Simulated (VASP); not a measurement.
# AlIn3N2 (P6/mmm) in VASP: notebook

The runs below take AlIn3N2 through single point, with PBE.

Everything below comes from runs of VASP 6.6.1. Logs are shortened: lines on timing, memory, paths and dates and some standing lists are left out, and cuts for length are marked.

### Step 1. The cell of the first run

The structure is hexagonal, space group P6/mmm (No. 191). Conventional cell: a = 6.292 Å, b = 6.292 Å, c = 3.097 Å, α = 90.00°, β = 90.00°, γ = 120.00°. Within 4.1 Å of Al (site symmetry 6/mmm) lie 2 Al at 3.10 Å and 12 In at 3.51 Å and 6 N at 3.63 Å. In (site symmetry mmm) has 4 N at 2.39 Å and 6 In at 3.10 to 3.15 Å within 3.2 Å. Within 3.2 Å of N (site symmetry -6m2) lie 6 In at 2.39 Å and 2 N at 3.10 Å.

The cell was generated, and may not be a known phase.

### Step 2. Single point, PBE

INCAR reads:

```
PREC     = Accurate       # precision mode
ENCUT    = 600            # plane-wave cutoff, eV
EDIFF    = 1E-6           # SCF threshold, eV
ISMEAR   = 0              # smearing method
SIGMA    = 0.15           # smearing width, eV
LREAL    = False          # projectors in reciprocal space
LASPH    = True           # aspherical terms in the spheres
NELM     = 120            # most SCF steps
ALGO     = Normal         # electronic algorithm
ISIF     = 2              # what is computed and relaxed
LWAVE    = False          # write WAVECAR
LCHARG   = False          # write CHGCAR
GGA      = PE             # functional
NBANDS   = 35             # bands
GGA_COMPAT= False
```

KPOINTS reads:

```
regular mesh
0
Gamma
  3 3 4
```

POSCAR reads:

```
AlIn3N2
1.0
    6.2918473773      0.0000000000      0.0000000000
   -3.1459236887      5.4488996655      0.0000000000
    0.0000000000      0.0000000000      3.0969162094
Al In N
1 3 2
Direct
    0.0000000000      0.0000000000      0.5000000000
    0.0000000000      0.5000000000      0.0000000000
    0.5000000000      0.0000000000      0.0000000000
    0.5000000000      0.5000000000      0.0000000000
    0.3333333333      0.6666666667      0.5000000000
    0.6666666667      0.3333333333      0.5000000000
```

Potentials or basis: VASP PAW PBE potentials, release 64 (Al, In_d, N).

Started as:

```console
> cat potpaw_PBE.64/Al/POTCAR potpaw_PBE.64/In_d/POTCAR potpaw_PBE.64/N/POTCAR > POTCAR
> mpirun -np 1 vasp_std > vasp.out
```

OUTCAR:

```text
PREC = Accurate
   ENCUT = 600
   EDIFF = 1E-6
   ISMEAR = 0
   LREAL = False
   LASPH = True
   NELM = 120
   ISIF = 2
   GGA = PE

 ion  position               nearest neighbor table
   1  0.000  0.000  0.500-   4 3.51   4 3.51   4 3.51   4 3.51   3 3.51   3 3.51   3 3.51   3 3.51
                             2 3.51   2 3.51   2 3.51   2 3.51
   2  0.000  0.500  0.000-   5 2.39   6 2.39   5 2.39   6 2.39   3 3.15   3 3.15   4 3.15   4 3.15
                             1 3.51   1 3.51   1 3.51   1 3.51
   3  0.500  0.000  0.000-   5 2.39   6 2.39   5 2.39   6 2.39   2 3.15   2 3.15   4 3.15   4 3.15
                             1 3.51   1 3.51   1 3.51   1 3.51
   4  0.500  0.500  0.000-   5 2.39   6 2.39   5 2.39   6 2.39   2 3.15   2 3.15   3 3.15   3 3.15
                             1 3.51   1 3.51   1 3.51   1 3.51
   5  0.333  0.667  0.500-   2 2.39   2 2.39   3 2.39   3 2.39   4 2.39   4 2.39
   6  0.667  0.333  0.500-   2 2.39   2 2.39   3 2.39   3 2.39   4 2.39   4 2.39

  LATTYP: Found a hexagonal cell.
 ALAT       =     6.2918473773
 C/A-ratio  =     0.4922109555

  Lattice vectors:

 A1 = (   6.2918473773,   0.0000000000,   0.0000000000)
 A2 = (  -3.1459236887,   5.4488996655,   0.0000000000)
 A3 = (   0.0000000000,   0.0000000000,   3.0969162094)

Analysis of symmetry for initial positions (statically):
=====================================================================
 Subroutine PRICEL returns:
 Original cell was already a primitive cell.

 Routine SETGRP: Setting up the symmetry group for a
 hexagonal supercell.

 Subroutine GETGRP returns: Found 24 space group operations
 (whereof 24 operations were pure point group operations)
 out of a pool of 24 trial point group operations.

The static configuration has the point symmetry D_6h.

Analysis of symmetry for dynamics (positions and initial velocities):
=====================================================================
 Subroutine PRICEL returns:
 Original cell was already a primitive cell.

 Routine SETGRP: Setting up the symmetry group for a
 hexagonal supercell.

 Subroutine GETGRP returns: Found 24 space group operations
 (whereof 24 operations were pure point group operations)
 out of a pool of 24 trial point group operations.

The dynamic configuration has the point symmetry D_6h.

 Subroutine INISYM returns: Found 24 space group operations
 (whereof 24 operations are pure point group operations),
 and found     1 'primitive' translations

----------------------------------------------------------------------------------------

                                     Primitive cell

  volume of cell :     106.1736

  direct lattice vectors                    reciprocal lattice vectors
     6.291847377  0.000000000  0.000000000     0.158935832  0.091761646  0.000000000
    -3.145923689  5.448899665  0.000000000     0.000000000  0.183523291  0.000000000
     0.000000000  0.000000000  3.096916209     0.000000000  0.000000000  0.322901859

  length of vectors
     6.291847377  6.291847377  3.096916209     0.183523291  0.183523291  0.322901859

  position of ions in fractional coordinates (direct lattice)
     0.000000000  0.000000000  0.500000000
     0.000000000  0.500000000  0.000000000
     0.500000000  0.000000000  0.000000000
     0.500000000  0.500000000  0.000000000
     0.333333333  0.666666667  0.500000000
     0.666666667  0.333333333  0.500000000

  ion indices of the primitive-cell ions
   primitive index   ion index
                 1           1
                 2           2
                 3           3
                 4           4
                 5           5
                 6           6

----------------------------------------------------------------------------------------

 KPOINTS: regular mesh

Automatic generation of k-mesh.
 Grid dimensions read from file:
 generate k-points for:    3    3    4

 Generating k-lattice:

  Cartesian coordinates                     Fractional coordinates (reciprocal lattice)
     0.052978611  0.030587215  0.000000000     0.333333333  0.000000000  0.000000000
     0.000000000  0.061174430  0.000000000     0.000000000  0.333333333  0.000000000
     0.000000000  0.000000000  0.080725465     0.000000000  0.000000000  0.250000000

  Length of vectors
     0.061174430  0.061174430  0.080725465

  Shift w.r.t. Gamma in fractional coordinates (k-lattice)
     0.000000000  0.000000000  0.000000000

 Subroutine IBZKPT returns following result:
 ===========================================

 Found      9 irreducible k-points:

 Following reciprocal coordinates:
            Coordinates               Weight
  0.000000  0.000000  0.000000      1.000000
  0.333333  0.000000  0.000000      6.000000
  0.333333  0.333333  0.000000      2.000000
  0.000000  0.000000  0.250000      2.000000
  0.333333  0.000000  0.250000     12.000000
  0.333333  0.333333  0.250000      4.000000
  0.000000  0.000000  0.500000      1.000000
  0.333333  0.000000  0.500000      6.000000
  0.333333  0.333333  0.500000      2.000000
   k-points           NKPTS =      9   k-points in BZ     NKDIM =      9   number of bands    NBANDS=     35
   number of dos      NEDOS =    301   number of ions     NIONS =      6
   total plane-waves  NPLWV =  70000
   dimension x,y,z NGX =    50 NGY =   50 NGZ =   28
   dimension x,y,z NGXF=   100 NGYF=  100 NGZF=   56
   ions per type =               1   3   2
   NGX,Y,Z   is equivalent  to a cutoff of  13.21, 13.21, 15.03 a.u.
   NGXF,Y,Z  is equivalent  to a cutoff of  26.42, 26.42, 30.06 a.u.
 SYSTEM =  unknown system
   PREC   = accura    normal or accurate (medium, high low for compatibility)
   ISTART =      0    job   : 0-new  1-cont  2-samecut
   ICHARG =      2    charge: 1-file 2-atom 10-const
   ISPIN  =      1    spin polarized calculation?
   LNONCOLLINEAR =      F non collinear calculations
   LSORBIT =      F    spin-orbit coupling
   LASPH  =      T    aspherical Exc in radial PAW
   ENCUT  =  600.0 eV  44.10 Ry    6.64 a.u.  12.57 12.57  6.19*2*pi/ulx,y,z
   NELM   =    120;   NELMIN=  2; NELMDL= -5     # of ELM steps
   EDIFF  = 0.1E-05   stopping-criterion for ELM
   LREAL  =      F    real-space projection
   EDIFFG = 0.1E-04   stopping-criterion for IOM
   NSW    =      0    number of steps for IOM
   IBRION =     -1    ionic relax: 0-MD 1-quasi-New 2-CG
   NFREE  =      0    steps in history (QN), initial steepest desc. (CG)
   ISIF   =      2    stress and relaxation
   ISYM   =      2    0-nonsym 1-usesym 2-fastsym
   POTIM  = 0.5000    time-step for ionic-motion
   TEBEG  =    0.0;   TEEND  =   0.0 temperature during run
   PSTRESS=    0.0 pullay stress
   NELECT =      52.0000    total number of electrons
   NUPDOWN=      -1.0000    fix difference up-down
   EMIN   =  10.00;   EMAX   =-10.00  energy-range for DOS
   EFERMI =   0.00;   METHOD = LEGACY
   ISMEAR =     0;   SIGMA  =   0.15  broadening in eV -4-tet -1-fermi 0-gaus
   EFERMI_NEDOS =   21; number of points for ismear=-14 and -15
   IALGO  =     38    algorithm
   IMIX   =      4    mixing-type and parameters
     AMIX     =   0.40;   BMIX     =  1.00
     AMIX_MAG =   1.60;   BMIX_MAG =  1.00
  volume/ion in A,a.u.               =      17.70       119.42
  Fermi-wavevector in a.u.,A,eV,Ry     =   1.290438  2.438574 22.656831  1.665230
  Thomas-Fermi vector in A             =   2.422269
   LORBIT       =      0    0 simple, 1 ext, 2 COOP (PROOUT), +10 PAW based schemes
   GGA     = PE    functional components
   LHFCALC =     F    Hartree Fock is set to
   AEXX    =    0.0000 exact exchange contribution
   IVDW    =     0    specifies the selected vdW correction
   LEPSILON=     F    determine dielectric tensor
   LRPA    =     F    only Hartree local field effects (RPA)
 non-spin polarized calculation
 Gauss-broadening in eV      SIGMA  =   0.15
  energy-cutoff  :      600.00
  volume of cell :      106.17
 maximum number of plane-waves:      3568
 NGX is ok and might be reduce to    50

 number of electron      51.9999979 magnetization

 Free energy of the ion-electron system (eV)
  ---------------------------------------------------
  ext. energy  EPLUGINS =         0.00000000
  ---------------------------------------------------
  free energy    TOTEN  =       -23.86018388 eV

  energy without entropy =      -23.82950584  energy(sigma->0) =      -23.84484486

 E-fermi :   7.6995     XC(G=0): -10.6244

 val. band max:        7.6770833429   @ k =   0.3333   0.0000   0.5000
 cond. band min:       7.7528820603   @ k =   0.0000   0.0000   0.5000
 fundamental gap:      0.0757987175
 Fermi energy:         7.6995098780

 k-point     1 :       0.0000    0.0000    0.0000
  band No.  band energies     occupation
      1      -8.6555      2.00000
      2      -7.4471      2.00000
      3      -7.3516      2.00000
      4      -7.3516      2.00000
      5      -7.2281      2.00000
      6      -7.2281      2.00000
[... 27 lines left out ...]
     34      15.0621      0.00000
     35      15.4069      0.00000

 k-point     2 :       0.3333    0.0000    0.0000
  band No.  band energies     occupation
      1      -8.4355      2.00000
      2      -7.6680      2.00000
      3      -7.4059      2.00000
      4      -7.3155      2.00000
      5      -7.3033      2.00000
      6      -7.1521      2.00000
[... 27 lines left out ...]
     34      15.1246      0.00000
     35      15.7482      0.00000

 k-point     3 :       0.3333    0.3333    0.0000
  band No.  band energies     occupation
      1      -8.0935      2.00000
      2      -8.0935      2.00000
      3      -7.3321      2.00000
      4      -7.3321      2.00000
      5      -7.3060      2.00000
      6      -7.2284      2.00000
[... 27 lines left out ...]
     34      14.6280      0.00000
     35      15.1311      0.00000

 k-point     4 :       0.0000    0.0000    0.2500
  band No.  band energies     occupation
      1      -8.2319      2.00000
      2      -8.1231      2.00000
      3      -7.2684      2.00000
      4      -7.2684      2.00000
      5      -7.2278      2.00000
      6      -7.1123      2.00000
[... 27 lines left out ...]
     34      14.2205      0.00000
     35      14.2205      0.00000

 k-point     5 :       0.3333    0.0000    0.2500
  band No.  band energies     occupation
      1      -8.1623      2.00000
      2      -8.0793      2.00000
      3      -7.2745      2.00000
      4      -7.1725      2.00000
      5      -7.1476      2.00000
      6      -7.1128      2.00000
[... 27 lines left out ...]
     34      13.8268      0.00000
     35      14.0493      0.00000

 k-point     6 :       0.3333    0.3333    0.2500
  band No.  band energies     occupation
      1      -8.0909      2.00000
      2      -8.0909      2.00000
      3      -7.2047      2.00000
      4      -7.1650      2.00000
      5      -7.1650      2.00000
      6      -7.0984      2.00000
[... 27 lines left out ...]
     34      14.6359      0.00000
     35      14.6359      0.00000

 k-point     7 :       0.0000    0.0000    0.5000
  band No.  band energies     occupation
      1      -8.6731      2.00000
      2      -7.4361      2.00000
      3      -7.2728      2.00000
      4      -7.2728      2.00000
      5      -7.2297      2.00000
      6      -7.2297      2.00000
[... 27 lines left out ...]
     34      13.0239      0.00000
     35      13.0239      0.00000

 k-point     8 :       0.3333    0.0000    0.5000
  band No.  band energies     occupation
      1      -8.4911      2.00000
      2      -7.7616      2.00000
      3      -7.3202      2.00000
      4      -7.2154      2.00000
      5      -7.1988      2.00000
      6      -7.1903      2.00000
[... 27 lines left out ...]
     34      13.1554      0.00000
     35      13.3693      0.00000

 k-point     9 :       0.3333    0.3333    0.5000
  band No.  band energies     occupation
      1      -8.1885      2.00000
      2      -8.1885      2.00000
      3      -7.1965      2.00000
      4      -7.1710      2.00000
      5      -7.1518      2.00000
      6      -7.1518      2.00000
[... 27 lines left out ...]
     34      12.4744      0.00000
     35      13.1451      0.00000

------------------------ aborting loop because EDIFF is reached ----------------------------------------

  FORCE on cell =-STRESS in cart. coord.  units (eV):
  Direction    XX          YY          ZZ          XY          YZ          ZX
  --------------------------------------------------------------------------------------
  -------------------------------------------------------------------------------------
  Total        0.2053959      0.2053959     -0.0278220     -0.0000000     -0.0000000      0.0000000
  in kB        3.0994588      3.0994588     -0.4198386     -0.0000000     -0.0000000      0.0000000
  external PRESSURE =       1.9263596 kB  Pullay stress =       0.0000000 kB

 VOLUME and BASIS-vectors are now :
 -----------------------------------------------------------------------------
  energy-cutoff  :      600.00
  volume of cell :      106.17
      direct lattice vectors                 reciprocal lattice vectors
     6.291847377  0.000000000  0.000000000     0.158935832  0.091761646  0.000000000
    -3.145923689  5.448899665  0.000000000     0.000000000  0.183523291  0.000000000
     0.000000000  0.000000000  3.096916209     0.000000000  0.000000000  0.322901859

 POSITION                                       TOTAL-FORCE (eV/Angst)
 -----------------------------------------------------------------------------------
      0.00000      0.00000      1.54846        -0.000000      0.000000      0.000000
     -1.57296      2.72445      0.00000        -0.000000      0.000000      0.000000
      3.14592      0.00000      0.00000        -0.000000      0.000000      0.000000
      1.57296      2.72445      0.00000        -0.000000      0.000000      0.000000
     -0.00000      3.63260      1.54846        -0.000000      0.000000     -0.000000
      3.14592      1.81630      1.54846         0.000000      0.000000      0.000000
 -----------------------------------------------------------------------------------
    total drift:                               -0.000000      0.000000     -0.000000

  FREE ENERGIE OF THE ION-ELECTRON SYSTEM (eV)
  ---------------------------------------------------
  free  energy   TOTEN  =       -23.8601838784 eV

  energy  without entropy=      -23.8295058436  energy(sigma->0) =      -23.84484486
```

Wall time 48 s (1 thread of Intel Xeon 8481C, shared host); peak memory 0.26 GiB.

What came out:

```yaml
Free_energy: -23.8602 eV
Pressure: 0.2 GPa
Band_gap_on_the_k_mesh: zero (bands 26 and 27 overlap by 1.13 eV)
```

Stress tensor (GPa, compression positive):
```
 0.31  0.00  0.00
 0.00  0.31  0.00
 0.00  0.00 -0.04
```

Caveat: the k points lie up to 0.51 Å⁻¹ apart, too coarse for converged energies and pressures of a metal; spin-orbit coupling is left out, which moves the levels of the heavy elements.

### Step 3. Single point, PBE

This run uses another cell than the first one, of 18.04 Å³/atom.

INCAR reads:

```
SYSTEM = AlIn3N2
ALGO     = Normal         ! electronic algorithm
EDIFF    = 1E-6           ! SCF threshold, eV
ENCUT    = 600            ! plane-wave cutoff, eV
GGA      = PE             ! functional
GGA_COMPAT= .False.      
ISIF     = 2              ! what is computed and relaxed
ISMEAR   = 0              ! smearing method
LASPH    = .True.         ! aspherical terms in the spheres
LCHARG   = .True.         ! write CHGCAR
LELF     = .True.         ! ELF
LREAL    = .False.        ! projectors in reciprocal space
LVHAR    = .True.       
LWAVE    = .False.        ! write WAVECAR
NBANDS   = 35             ! bands
NELM     = 120            ! most SCF steps
PREC     = Accurate       ! precision mode
SIGMA    = 0.15           ! smearing width, eV
```

KPOINTS reads:

```
k-points
0
Gamma
  2 2 4
  0 0 0
```

POSCAR reads:

```
AlIn3N2
1.0
    6.3665797382      0.0000000000      0.0000000000
   -3.1832898691      5.5136197885      0.0000000000
    0.0000000000      0.0000000000      3.0833483707
Al In N
1 3 2
Direct
    0.0000000000      0.0000000000      0.0000000000
    0.5000000000      0.0000000000      0.5000000000
    0.5000000000      0.5000000000      0.5000000000
    0.0000000000      0.5000000000      0.5000000000
    0.3333333333      0.6666666667      0.0000000000
    0.6666666667      0.3333333333      0.0000000000
```

Potentials or basis: VASP PAW PBE potentials, release 64 (Al, In_d, N).

Started as:

```console
> cat potpaw_PBE.64/Al/POTCAR potpaw_PBE.64/In_d/POTCAR potpaw_PBE.64/N/POTCAR > POTCAR
> mpirun -np 1 vasp_std > vasp.out
```

Wall time 48 s (1 thread of Intel Xeon 8481C, shared host); peak memory 0.28 GiB.

It converged, with:

| Quantity | Value |
| --- | --- |
| Free energy | -23.8472 eV |
| Pressure | 0.1 GPa |
| Band gap on the k mesh | zero (bands 26 and 27 overlap by 0.78 eV) |

Stress tensor (GPa, compression positive):
```
 0.14  0.00  0.00
 0.00  0.14  0.00
 0.00  0.00 -0.01
```

Levels at points of the mesh, in eV from the Fermi level:
```csv
k point,band 24,band 25,band 26,band 27,band 28,band 29
"(0.00, 0.00, 0.00)",-1.41,-0.70,-0.70,-0.64,2.84,2.84
"(0.50, 0.00, 0.00)",-1.51,-1.09,-0.67,-0.41,2.59,2.66
"(0.00, 0.00, 0.50)",-1.62,-1.14,-0.78,-0.78,0.33,0.33
"(0.50, 0.00, 0.50)",-1.65,-1.42,-1.35,1.03,1.34,1.41
```

Caveat: the k points lie up to 0.57 Å⁻¹ apart, too coarse for converged energies and pressures of a metal; semilocal functionals underestimate gaps, and a narrow one can read as zero; spin-orbit coupling is left out, which moves the levels of the heavy elements.

The gap in the log of VASP goes by the Fermi energy; the results here count the filled bands.